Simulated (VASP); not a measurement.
# BaO in VASP: single point with PBE

Aim: the single point of BaO with PBE.

Everything below comes from runs of VASP 6.6.1. Logs are shortened: lines on timing, memory, paths and dates and some standing lists are left out, and cuts for length are marked.

## 1. The cell of the first run

The cell holds a slab with vacuum, 2 atoms: a = 4.289 Å, b = 4.289 Å, c = 16.000 Å, α = 90.00°, β = 90.00°, γ = 120.00°.

## 2. Single point, PBE, non-collinear spin, zero start, spin-orbit coupling

INCAR

```
SYSTEM = BaO
PREC     = Accurate       ! precision mode
ENCUT    = 520            ! plane-wave cutoff, eV
EDIFF    = 1E-6           ! SCF threshold, eV
ISMEAR   = -1             ! smearing method
SIGMA    = 0.02           ! smearing width, eV
LREAL    = .False.        ! projectors in reciprocal space
LASPH    = .True.         ! aspherical terms in the spheres
NELM     = 200            ! most SCF steps
ALGO     = Normal         ! electronic algorithm
ISIF     = 2              ! what is computed and relaxed
LWAVE    = .False.        ! write WAVECAR
LCHARG   = .False.        ! write CHGCAR
MAGMOM   = 0 0 0 0 0 0    ! initial moments
LORBIT   = 11             ! projections on sites
LSORBIT  = .True.         ! spin-orbit coupling
GGA_COMPAT= .False.      
LORBMOM  = .True.       
LDIPOL   = .True.       
IDIPOL   = 3            
DIPOL    = 0.5 0.5 0.500
GGA      = PE             ! functional
NBANDS   = 28             ! bands
NELMDL   = -8
```

KPOINTS

```
regular mesh
0
Gamma
  9 9 1
  0 0 0
```

POSCAR

```
BaO
1.0
    4.2888673707      0.0000000000      0.0000000000
   -2.1444336854      3.7142680965      0.0000000000
    0.0000000000      0.0000000000     16.0000000000
Ba O
1 1
Direct
    0.3333333333      0.6666666667      0.4999992905
    0.6666666667      0.3333333333      0.5000007095
```

Potentials or basis: VASP PAW PBE potentials, release 64 (Ba_sv, O).

Command:

```sh
$ cat potpaw_PBE.64/Ba_sv/POTCAR potpaw_PBE.64/O/POTCAR > POTCAR
$ mpirun -np 1 vasp_ncl > vasp.out
```

OUTCAR:

```text
SYSTEM = BaO
   PREC = Accurate
   ENCUT = 520
   EDIFF = 1E-6
   ISMEAR = -1
   LREAL = .False.
   LASPH = .True.
   NELM = 200
   ISIF = 2
   LORBIT = 11
   LSORBIT = .True.
   GGA = PE
   NELMDL = -8

 ion  position               nearest neighbor table
   1  0.333  0.667  0.500-   2 2.48   2 2.48   2 2.48
   2  0.667  0.333  0.500-   1 2.48   1 2.48   1 2.48

  LATTYP: Found a hexagonal cell.
 ALAT       =     4.2888673707
 C/A-ratio  =     3.7305886653

  Lattice vectors:

 A1 = (   4.2888673707,   0.0000000000,   0.0000000000)
 A2 = (  -2.1444336854,   3.7142680965,   0.0000000000)
 A3 = (   0.0000000000,   0.0000000000,  16.0000000000)

Analysis of symmetry for initial positions (statically):
=====================================================================
 Subroutine PRICEL returns:
 Original cell was already a primitive cell.

 Routine SETGRP: Setting up the symmetry group for a
 hexagonal supercell.

 Subroutine GETGRP returns: Found 12 space group operations
 (whereof 12 operations were pure point group operations)
 out of a pool of 24 trial point group operations.

The static configuration has the point symmetry D_3h.

Analysis of symmetry for dynamics (positions and initial velocities):
=====================================================================
 Subroutine PRICEL returns:
 Original cell was already a primitive cell.

 Routine SETGRP: Setting up the symmetry group for a
 hexagonal supercell.

 Subroutine GETGRP returns: Found 12 space group operations
 (whereof 12 operations were pure point group operations)
 out of a pool of 24 trial point group operations.

The dynamic configuration has the point symmetry D_3h.

Analysis of structural, dynamic, and magnetic symmetry:
=====================================================================
 Subroutine PRICEL returns:
 Original cell was already a primitive cell.

 Routine SETGRP: Setting up the symmetry group for a
 hexagonal supercell.

 Subroutine GETGRP returns: Found 12 space group operations
 (whereof 12 operations were pure point group operations)
 out of a pool of 24 trial point group operations.

The overall configuration has the point symmetry D_3h.

[... 765 lines left out ...]
     -0.00000      2.47618      7.99999        -0.000000      0.000000      0.000000
      2.14443      1.23809      8.00001         0.000000     -0.000000      0.000000
 -----------------------------------------------------------------------------------
    total drift:                                0.000001     -0.000000     -0.004380

  FREE ENERGIE OF THE ION-ELECTRON SYSTEM (eV)
  ---------------------------------------------------
  free  energy   TOTEN  =       -11.2377074587 eV

  energy  without entropy=      -11.2377074587  energy(sigma->0) =      -11.23770746

 vacuum level on the upper side and lower side of the slab         0.734         0.733

 orbital moment (x)

 # of ion     p       d       tot
 ----------------------------------------
  1        -0.000  -0.000  -0.000
  2         0.000   0.000   0.000
 ----------------------------------------
            0.000  -0.000  -0.000

 orbital moment (y)

 # of ion     p       d       tot
 ----------------------------------------
  1        -0.000  -0.000  -0.000
  2        -0.000   0.000  -0.000
 ----------------------------------------
           -0.000  -0.000  -0.000

 orbital moment (z)

 # of ion     p       d       tot
 ----------------------------------------
  1         0.000   0.000   0.000
  2         0.000   0.000   0.000
 ----------------------------------------
            0.000   0.000   0.000

 Spin-Orbit-Coupling matrix elements

 Ion:    1  E_soc:     -0.3987677
 l=   1
     0.0000000    -0.0659327    -0.0665483
    -0.0659327     0.0000000    -0.0659327
    -0.0665483    -0.0659327     0.0000000
 l=   2
     0.0000000    -0.0000614     0.0000000    -0.0000614    -0.0004609
    -0.0000614     0.0000000    -0.0001182    -0.0000274    -0.0000614
     0.0000000    -0.0001182     0.0000000    -0.0001182     0.0000000
    -0.0000614    -0.0000274    -0.0001182     0.0000000    -0.0000614
    -0.0004609    -0.0000614     0.0000000    -0.0000614     0.0000000
 l=   3
     0.0000000     0.0000000     0.0000000     0.0000000     0.0000000     0.0000000     0.0000000
     0.0000000     0.0000000     0.0000000     0.0000000     0.0000000     0.0000000     0.0000000
     0.0000000     0.0000000     0.0000000     0.0000000     0.0000000     0.0000000     0.0000000
     0.0000000     0.0000000     0.0000000     0.0000000     0.0000000     0.0000000     0.0000000
     0.0000000     0.0000000     0.0000000     0.0000000     0.0000000     0.0000000     0.0000000
     0.0000000     0.0000000     0.0000000     0.0000000     0.0000000     0.0000000     0.0000000
     0.0000000     0.0000000     0.0000000     0.0000000     0.0000000     0.0000000     0.0000000

 Ion:    2  E_soc:     -0.0004908
 l=   1
     0.0000000    -0.0000489    -0.0001475
    -0.0000489     0.0000000    -0.0000489
    -0.0001475    -0.0000489     0.0000000
 l=   2
     0.0000000     0.0000000     0.0000000     0.0000000     0.0000000
     0.0000000     0.0000000     0.0000000     0.0000000     0.0000000
     0.0000000     0.0000000     0.0000000     0.0000000     0.0000000
     0.0000000     0.0000000     0.0000000     0.0000000     0.0000000
     0.0000000     0.0000000     0.0000000     0.0000000     0.0000000
 l=   3
     0.0000000     0.0000000     0.0000000     0.0000000     0.0000000     0.0000000     0.0000000
     0.0000000     0.0000000     0.0000000     0.0000000     0.0000000     0.0000000     0.0000000
     0.0000000     0.0000000     0.0000000     0.0000000     0.0000000     0.0000000     0.0000000
     0.0000000     0.0000000     0.0000000     0.0000000     0.0000000     0.0000000     0.0000000
     0.0000000     0.0000000     0.0000000     0.0000000     0.0000000     0.0000000     0.0000000
     0.0000000     0.0000000     0.0000000     0.0000000     0.0000000     0.0000000     0.0000000
     0.0000000     0.0000000     0.0000000     0.0000000     0.0000000     0.0000000     0.0000000

 total charge

# of ion       s       p       d       tot
------------------------------------------
    1        2.008   5.595   0.439   8.042
    2        1.567   3.386   0.000   4.953
--------------------------------------------------
tot          3.575   8.981   0.439  12.995

 magnetization (x)

# of ion       s       p       d       tot
------------------------------------------
    1        0.000   0.000   0.000   0.000
    2        0.000   0.000   0.000   0.000
--------------------------------------------------
tot          0.000   0.000   0.000   0.000

 magnetization (y)

# of ion       s       p       d       tot
------------------------------------------
    1        0.000   0.000   0.000   0.000
    2        0.000   0.000   0.000   0.000
--------------------------------------------------
tot          0.000   0.000   0.000   0.000

 magnetization (z)

# of ion       s       p       d       tot
------------------------------------------
    1        0.000   0.000   0.000   0.000
    2       -0.000   0.000   0.000   0.000
--------------------------------------------------
tot         -0.000   0.000   0.000   0.000
```

Run time: 14 min. Hardware: 1 thread of Oxide Virtual Turin-like, shared host; peak memory 0.91 GiB.

Results:

| Property | Result |
| --- | --- |
| Free energy | -11.2377 eV |
| Net moment | 0.00 μB per cell |
| Valence electrons inside the program's atomic spheres | Ba 8.04; O 4.95 |

Moments on the atoms (μB; x, y, z):
```
Ba  0.00 0.00 0.00
O   0.00 0.00 0.00
```
